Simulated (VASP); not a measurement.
# YbB2 in VASP: settings compared

The runs below take YbB2 through single point, with PBE, r2SCAN.

Program: VASP 6.6.1. These are calculated values, not measurements. Logs are shortened: lines on timing, memory, paths and dates and some standing lists are left out, and cuts for length are marked.

**1. The cell of the first run**

It takes space group Cmmm (No. 65, orthorhombic). Conventional cell: a = 3.262 Å, b = 5.594 Å, c = 3.846 Å, α = 90.00°, β = 90.00°, γ = 90.00°. Yb (site symmetry mmm) has 12 B at 2.68 to 2.69 Å and 6 Yb at 3.24 to 3.26 Å within 3.5 Å. Within 2.5 Å of B (site symmetry m2m) lie 3 B at 1.86 to 1.88 Å.

**2. Single point, PBE**

Contents of INCAR:

```
  PREC = Accurate
  ENCUT = 520
  EDIFF = 1E-6
  ISMEAR = 0
  SIGMA = 0.05
  LREAL = F
  LASPH = T
  NELM = 100
  ALGO = Normal
  ISIF = 2
  LWAVE = F
  LCHARG = F
  GGA = PE
  NBANDS = 22
```

Contents of KPOINTS:

```
regular mesh
0
Gamma
  12 12 10
```

Contents of POSCAR:

```
YbB2
1.0
    3.2617197151      0.0000000000      0.0000000000
   -1.6308598575      2.7967644884      0.0000000000
    0.0000000000      0.0000000000      3.8463098280
Yb B
1 2
Direct
    0.0000000000      0.0000000000      0.0000000000
    0.3333333333      0.6666666667      0.5000000000
    0.6666666667      0.3333333333      0.5000000000
```

Potentials or basis: VASP PAW PBE potentials, release 64 (Yb, B).

Run with:

```console
cat potpaw_PBE.64/Yb/POTCAR potpaw_PBE.64/B/POTCAR > POTCAR
mpirun -np 1 vasp_std > vasp.out
```

OUTCAR:

```text
PREC = Accurate
   ENCUT = 520
   EDIFF = 1E-6
   ISMEAR = 0
   LREAL = F
   LASPH = T
   NELM = 100
   ISIF = 2
   GGA = PE

 ion  position               nearest neighbor table
   1  0.000  0.000  0.000-   2 2.68   2 2.68   3 2.68   3 2.68   2 2.69   3 2.69   2 2.69   3 2.69
                             3 2.69   3 2.69   2 2.69   2 2.69
   2  0.333  0.667  0.500-   3 1.86   3 1.88   3 1.88   1 2.68   1 2.68   1 2.69   1 2.69   1 2.69
                             1 2.69
   3  0.667  0.333  0.500-   2 1.86   2 1.88   2 1.88   1 2.68   1 2.68   1 2.69   1 2.69   1 2.69
                             1 2.69

  Warning from LATTYP: Monoclinic adjustment (A1->A3, A2->A1, A3->A2)!
  LATTYP: Found a base centered orthorhombic cell.
 ALAT       =     3.2617197151
 B/A-ratio  =     1.7149017897
 C/A-ratio  =     1.1792275744

  Lattice vectors:

 A1 = (   1.6308598575,  -2.7967644884,   0.0000000000)
 A2 = (   1.6308598576,   2.7967644884,   0.0000000000)
 A3 = (   0.0000000000,   0.0000000000,   3.8463098280)

Analysis of symmetry for initial positions (statically):
=====================================================================
 Subroutine PRICEL returns:
 Original cell was already a primitive cell.

 Routine SETGRP: Setting up the symmetry group for a
 base centered orthorhombic supercell.

 Subroutine GETGRP returns: Found  8 space group operations
 (whereof  8 operations were pure point group operations)
 out of a pool of  8 trial point group operations.

The static configuration has the point symmetry D_2h.

Analysis of symmetry for dynamics (positions and initial velocities):
=====================================================================
 Subroutine PRICEL returns:
 Original cell was already a primitive cell.

 Routine SETGRP: Setting up the symmetry group for a
 base centered orthorhombic supercell.

 Subroutine GETGRP returns: Found  8 space group operations
 (whereof  8 operations were pure point group operations)
 out of a pool of  8 trial point group operations.

The dynamic configuration has the point symmetry D_2h.

 Subroutine INISYM returns: Found  8 space group operations
 (whereof  8 operations are pure point group operations),
 and found     1 'primitive' translations

----------------------------------------------------------------------------------------

                                     Primitive cell

  volume of cell :      35.0870

  direct lattice vectors                    reciprocal lattice vectors
     3.261719715  0.000000000  0.000000000     0.306586736  0.178778014  0.000000000
    -1.630859857  2.796764488  0.000000000     0.000000000  0.357556027  0.000000000
     0.000000000  0.000000000  3.846309828     0.000000000  0.000000000  0.259989456

  length of vectors
     3.261719715  3.237529224  3.846309828     0.354904219  0.357556027  0.259989456

  position of ions in fractional coordinates (direct lattice)
     0.000000000  0.000000000  0.000000000
     0.333333333  0.666666667  0.500000000
     0.666666667  0.333333333  0.500000000

  ion indices of the primitive-cell ions
   primitive index   ion index
                 1           1
                 2           2
                 3           3

----------------------------------------------------------------------------------------

 KPOINTS: regular mesh

Automatic generation of k-mesh.
 Grid dimensions read from file:
 generate k-points for:   12   12   10

 Generating k-lattice:

  Cartesian coordinates                     Fractional coordinates (reciprocal lattice)
     0.025548895  0.014898168  0.000000000     0.083333333  0.000000000  0.000000000
     0.000000000  0.029796336  0.000000000     0.000000000  0.083333333  0.000000000
     0.000000000  0.000000000  0.025998946     0.000000000  0.000000000  0.100000000

  Length of vectors
     0.029575352  0.029796336  0.025998946

  Shift w.r.t. Gamma in fractional coordinates (k-lattice)
     0.000000000  0.000000000  0.000000000

 Subroutine IBZKPT returns following result:
 ===========================================

 Found    258 irreducible k-points:

 Following reciprocal coordinates:
            Coordinates               Weight
  0.000000  0.000000  0.000000      1.000000
  0.083333  0.000000  0.000000      4.000000
  0.166667  0.000000  0.000000      4.000000
  0.250000  0.000000  0.000000      4.000000
  0.333333  0.000000  0.000000      4.000000
  0.416667  0.000000  0.000000      4.000000
[... 16 lines left out ...]
  0.333333  0.166667  0.000000      4.000000
  0.416667  0.166667  0.000000      4.000000
 [... further k-points ...]
   k-points           NKPTS =    258   k-points in BZ     NKDIM =    258   number of bands    NBANDS=     22
   number of dos      NEDOS =    301   number of ions     NIONS =      3
   total plane-waves  NPLWV =  17280
   dimension x,y,z NGX =    24 NGY =   24 NGZ =   30
   dimension x,y,z NGXF=    48 NGYF=   48 NGZF=   60
   ions per type =               1   2
   NGX,Y,Z   is equivalent  to a cutoff of  12.23, 12.32, 12.97 a.u.
   NGXF,Y,Z  is equivalent  to a cutoff of  24.47, 24.65, 25.93 a.u.
 SYSTEM =  unknown system
   PREC   = accura    normal or accurate (medium, high low for compatibility)
   ISTART =      0    job   : 0-new  1-cont  2-samecut
   ICHARG =      2    charge: 1-file 2-atom 10-const
   ISPIN  =      1    spin polarized calculation?
   LNONCOLLINEAR =      F non collinear calculations
   LSORBIT =      F    spin-orbit coupling
   LASPH  =      T    aspherical Exc in radial PAW
   ENCUT  =  520.0 eV  38.22 Ry    6.18 a.u.   6.06  6.02  7.15*2*pi/ulx,y,z
   NELM   =    100;   NELMIN=  2; NELMDL= -5     # of ELM steps
   EDIFF  = 0.1E-05   stopping-criterion for ELM
   LREAL  =      F    real-space projection
   EDIFFG = 0.1E-04   stopping-criterion for IOM
   NSW    =      0    number of steps for IOM
   IBRION =     -1    ionic relax: 0-MD 1-quasi-New 2-CG
   NFREE  =      0    steps in history (QN), initial steepest desc. (CG)
   ISIF   =      2    stress and relaxation
   ISYM   =      2    0-nonsym 1-usesym 2-fastsym
   POTIM  = 0.5000    time-step for ionic-motion
   TEBEG  =    0.0;   TEEND  =   0.0 temperature during run
   PSTRESS=    0.0 pullay stress
   NELECT =      30.0000    total number of electrons
   NUPDOWN=      -1.0000    fix difference up-down
   EMIN   =  10.00;   EMAX   =-10.00  energy-range for DOS
   EFERMI =   0.00;   METHOD = LEGACY
   ISMEAR =     0;   SIGMA  =   0.05  broadening in eV -4-tet -1-fermi 0-gaus
   EFERMI_NEDOS =   21; number of points for ismear=-14 and -15
   IALGO  =     38    algorithm
   IMIX   =      4    mixing-type and parameters
     AMIX     =   0.40;   BMIX     =  1.00
     AMIX_MAG =   1.60;   BMIX_MAG =  1.00
  volume/ion in A,a.u.               =      11.70        78.93
  Fermi-wavevector in a.u.,A,eV,Ry     =   1.553816  2.936287 32.849156  2.414345
  Thomas-Fermi vector in A             =   2.657992
   LORBIT       =      0    0 simple, 1 ext, 2 COOP (PROOUT), +10 PAW based schemes
   GGA     = PE    functional components
   LHFCALC =     F    Hartree Fock is set to
   AEXX    =    0.0000 exact exchange contribution
   IVDW    =     0    specifies the selected vdW correction
   LEPSILON=     F    determine dielectric tensor
   LRPA    =     F    only Hartree local field effects (RPA)
 non-spin polarized calculation
 Gauss-broadening in eV      SIGMA  =   0.05
  energy-cutoff  :      520.00
  volume of cell :       35.09
 maximum number of plane-waves:       965
   NGX = 13   NGY = 13   NGZ = 15

 number of electron      29.9999999 magnetization

 Free energy of the ion-electron system (eV)
  ---------------------------------------------------
  ext. energy  EPLUGINS =         0.00000000
  ---------------------------------------------------
  free energy    TOTEN  =       -18.13268591 eV

  energy without entropy =      -18.12828088  energy(sigma->0) =      -18.13048339

 E-fermi :   3.9403     XC(G=0): -12.1614

 val. band max:        3.9389588954   @ k =   0.0000   0.5000   0.1000
 cond. band min:       3.9414664843   @ k =   0.0000   0.4167   0.1000
 fundamental gap:      0.0025075889
 Fermi energy:         3.9403027700

 k-point     1 :       0.0000    0.0000    0.0000
  band No.  band energies     occupation
      1     -46.9414      2.00000
      2     -19.1438      2.00000
      3     -18.7950      2.00000
      4     -18.7891      2.00000
      5      -7.0801      2.00000
      6       2.3293      2.00000
[... 14 lines left out ...]
     21      10.7621      0.00000
     22      11.3297      0.00000

 k-point     2 :       0.0833    0.0000    0.0000
  band No.  band energies     occupation
      1     -46.9371      2.00000
      2     -19.1316      2.00000
      3     -18.8629      2.00000
      4     -18.8050      2.00000
      5      -6.9421      2.00000
      6       2.2986      2.00000
[... 14 lines left out ...]
     21      11.2075      0.00000
     22      11.2609      0.00000

 k-point     3 :       0.1667    0.0000    0.0000
  band No.  band energies     occupation
      1     -46.9254      2.00000
      2     -19.0983      2.00000
      3     -19.0472      2.00000
      4     -18.8441      2.00000
      5      -6.5443      2.00000
      6       1.9027      2.00000
[... 14 lines left out ...]
     21      11.1122      0.00000
     22      12.2800      0.00000

 k-point     4 :       0.2500    0.0000    0.0000
  band No.  band energies     occupation
      1     -46.9094      2.00000
      2     -19.2880      2.00000
      3     -19.0524      2.00000
      4     -18.8969      2.00000
      5      -5.9250      2.00000
      6       0.6417      2.00000
[... 14 lines left out ...]
     21      11.0400      0.00000
     22      13.5622      0.00000

 k-point     5 :       0.3333    0.0000    0.0000
  band No.  band energies     occupation
      1     -46.8932      2.00000
      2     -19.5176      2.00000
      3     -19.0061      2.00000
      4     -18.9490      2.00000
      5      -5.1245      2.00000
      6      -0.6576      2.00000
[... 14 lines left out ...]
     21      11.6560      0.00000
     22      14.7651      0.00000

 k-point     6 :       0.4167    0.0000    0.0000
  band No.  band energies     occupation
      1     -46.8814      2.00000
      2     -19.6793      2.00000
      3     -18.9868      2.00000
      4     -18.9718      2.00000
      5      -4.1744      2.00000
      6      -1.9172      2.00000
[... 14 lines left out ...]
     21      12.6476      0.00000
     22      14.8560      0.00000

 k-point     7 :       0.5000    0.0000    0.0000
  band No.  band energies     occupation
      1     -46.8771      2.00000
      2     -19.7373      2.00000
      3     -19.0005      2.00000
      4     -18.9592      2.00000
      5      -3.1185      2.00000
      6      -3.0777      2.00000
[... 324 lines left out ...]
      6       1.2636      2.00000
[... 14 lines left out ...]
     21      11.6776      0.00000
     22      12.6924      0.00000

 k-point    21 :       0.1667    0.1667    0.0000
  band No.  band energies     occupation
      1     -46.9002      2.00000
      2     -19.3682      2.00000
      3     -19.0272      2.00000
      4     -18.9759      2.00000
      5      -5.5542      2.00000
      6       0.4298      2.00000
[... 14 lines left out ...]
     21      12.5547      0.00000
     22      12.7524      0.00000

 k-point    22 :       0.2500    0.1667    0.0000
  band No.  band energies     occupation
      1     -46.8863      2.00000
      2     -19.5240      2.00000
      3     -19.0640      2.00000
      4     -18.9871      2.00000
      5      -4.7681      2.00000
      6      -0.5695      2.00000
[... 14 lines left out ...]
     21      13.1383      0.00000
     22      13.9277      0.00000

 k-point    23 :       0.3333    0.1667    0.0000
  band No.  band energies     occupation
      1     -46.8763      2.00000
      2     -19.6276      2.00000
      3     -19.1336      2.00000
      4     -18.9580      2.00000
      5      -3.8307      2.00000
      6      -1.6861      2.00000
[... 14 lines left out ...]
     21      13.8203      0.00000
     22      14.8172      0.00000

 k-point    24 :       0.4167    0.1667    0.0000
  band No.  band energies     occupation
      1     -46.8729      2.00000
      2     -19.6587      2.00000
      3     -19.1625      2.00000
      4     -18.9478      2.00000
      5      -2.8681      2.00000
      6      -2.7137      2.00000
[... 14 lines left out ...]
     21      13.5290      0.00000
     22      15.4784      0.00000

 [... further k-points ...]
[... 5 lines left out ...]
  --------------------------------------------------------------------------------------
  -------------------------------------------------------------------------------------
  Total       -0.7649837     -0.1156830     -0.1224074     -0.0000000      0.0000000      0.0000000
  in kB      -34.9313974     -5.2824230     -5.5894827     -0.0000000      0.0000000      0.0000000
  external PRESSURE =     -15.2677677 kB  Pullay stress =       0.0000000 kB

 VOLUME and BASIS-vectors are now :
 -----------------------------------------------------------------------------
  energy-cutoff  :      520.00
  volume of cell :       35.09
      direct lattice vectors                 reciprocal lattice vectors
     3.261719715  0.000000000  0.000000000     0.306586736  0.178778014  0.000000000
    -1.630859857  2.796764488  0.000000000     0.000000000  0.357556027  0.000000000
     0.000000000  0.000000000  3.846309828     0.000000000  0.000000000  0.259989456

 POSITION                                       TOTAL-FORCE (eV/Angst)
 -----------------------------------------------------------------------------------
      0.00000      0.00000      0.00000         0.000000     -0.000000      0.000000
     -0.00000      1.86451      1.92315         0.000000      0.029149      0.000000
      1.63086      0.93225      1.92315        -0.000000     -0.029149     -0.000000
 -----------------------------------------------------------------------------------
    total drift:                               -0.000000      0.000000     -0.000000

  FREE ENERGIE OF THE ION-ELECTRON SYSTEM (eV)
  ---------------------------------------------------
  free  energy   TOTEN  =       -18.1326859102 eV

  energy  without entropy=      -18.1282808756  energy(sigma->0) =      -18.13048339
```

Wall time 13 min (1 thread of Intel Xeon Platinum 8259CL at 2.50GHz (Skylake/Cascade Lake), shared host); peak memory 0.34 GiB.

What came out:

* Free energy: -18.1327 eV
* Pressure: -1.5 GPa
* Largest force: 0.029 eV/Å
* Band gap on the k mesh: zero (bands 15 and 16 overlap by 1.26 eV)

Forces in eV/Å, atoms in the order of the input:
```
Yb   0.000  0.000  0.000
B    0.000  0.029  0.000
B    0.000 -0.029  0.000
```

Caveat: spin-orbit coupling is left out, which moves the levels of the heavy elements. Spin polarisation is off, so any magnetic state and its effect on volume and gap are missing.

**3. Single point, r2SCAN**

This run uses another cell than the first one, of 11.58 Å³/atom.

Contents of POSCAR:

```
YbB2
1.0
    3.2294254605      0.0000000000      0.0000000000
   -1.6147127302      2.7967644884      0.0000000000
    0.0000000000      0.0000000000      3.8463098280
Yb B
1 2
Direct
    0.0000000000      0.0000000000      0.0000000000
    0.3333333333      0.6666666667      0.5000000000
    0.6666666667      0.3333333333      0.5000000000
```

Contents of INCAR.step1:

```
SYSTEM = YbB2
PREC = Accurate
ENCUT = 520
ISMEAR = 0
SIGMA = 0.05
LREAL = .False.
LASPH = .True.
NELM = 60
NBANDS = 22
GGA = PE
ALGO = Normal
EDIFF = 1E-4
LWAVE = .True.
LCHARG = .False.
```

Contents of INCAR.step2:

```
SYSTEM = YbB2
PREC = Accurate
ENCUT = 520
EDIFF = 1E-6
ISMEAR = 0
SIGMA = 0.05
LREAL = .False.
LASPH = .True.
NELM = 60
ALGO = Normal
ISIF = 2
LWAVE = .False.
LCHARG = .False.
METAGGA = R2SCAN
LMIXTAU = .True.
NBANDS = 22
ISTART = 1
```

Contents of KPOINTS:

```
regular mesh
0
Gamma
  12 12 10
  0 0 0
```

Potentials or basis: VASP PAW PBE potentials, release 64 (Yb, B).

Run with:

```console
cat potpaw_PBE.64/Yb/POTCAR potpaw_PBE.64/B/POTCAR > POTCAR
cp INCAR.step1 INCAR
mpirun -np 1 vasp_std > vasp.out
cp INCAR.step2 INCAR
mpirun -np 1 vasp_std > vasp.out
```

Wall time 8.7 min (1 thread of Intel Xeon Platinum 8259CL at 2.50GHz (Skylake/Cascade Lake), shared host); peak memory 0.24 GiB.

Results (log left out):

- Free energy: -51.7224 eV
- Pressure: -1.0 GPa
- Band gap on the k mesh: zero (bands 15 and 16 overlap by 1.31 eV)

Stress tensor (GPa, compression positive):
```
-0.87  0.00  0.00
 0.00 -0.87  0.00
 0.00  0.00 -1.40
```

Levels at points of the mesh, in eV from the Fermi level:
```
           k point  band 11  band 12  band 13  band 14  band 15  band 16  band 17  band 18  band 19  band 20
(0.00, 0.00, 0.00)    -0.36    -0.36    -0.34    -0.34    -0.19     0.04     6.69     6.84     6.84     7.13
(0.50, 0.00, 0.00)    -0.41    -0.34    -0.30    -0.24     0.06     0.22     3.69     6.13     7.28     8.07
(0.00, 0.00, 0.50)    -0.38    -0.28    -0.28     1.04     1.04     3.86     3.86     4.27     4.37     4.37
(0.50, 0.00, 0.50)    -0.48    -0.40    -0.35    -0.29    -0.25    -0.11     5.75     6.68     8.81    10.04
```

Caveat: the PAW data sets were made with another functional, which shifts forces and pressure a little; spin-orbit coupling is left out, which moves the levels of the heavy elements.
